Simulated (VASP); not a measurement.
A run of VASP 6.6.1 is set up as follows.

The input INCAR:

```
PREC = Accurate
ENCUT = 520
EDIFF = 1E-6
ISMEAR = 0
SIGMA = 0.05
LREAL = False
LASPH = True
NELM = 100
ALGO = Normal
ISIF = 2
LWAVE = False
LCHARG = False
GGA = PS
IVDW = 12
NBANDS = 11
```

The input KPOINTS:

```
regular mesh
0
Gamma
  15 15 15
```

Contents of POSCAR:

```
C
1.0
    1.2290461105      0.7095901028      3.2829684898
   -1.2290461105      0.7095901028      3.2829684898
    0.0000000000     -1.4191802055      3.2829684898
C
2
Direct
    0.1806762592      0.1806762592      0.1383983302
    0.8193237408      0.8193237408      0.8616016698
```

Potentials or basis: VASP PAW PBE potentials, release 64 (C).

Launch:

```sh
$ cat potpaw_PBE.64/C/POTCAR > POTCAR
$ mpirun -np 1 vasp_std > vasp.out
```

(1) Predict the dispersion energy per atom.

(2) Estimate the largest force.

Answers

(1) -0.113 eV.

(2) 5.620 eV/Å.

Caveat: the cell differs from its parent crystal (atoms displaced along a vibrational mode); the PAW data sets were made with another functional, which shifts forces and pressure a little.

Time and hardware: the PBEsol+D3(BJ) single point behind this (2 atoms in its input) needed 91 s of wall time on one MPI rank of Intel Xeon 6975P-C (Granite Rapids). The host was shared with other jobs, which can slow a run.
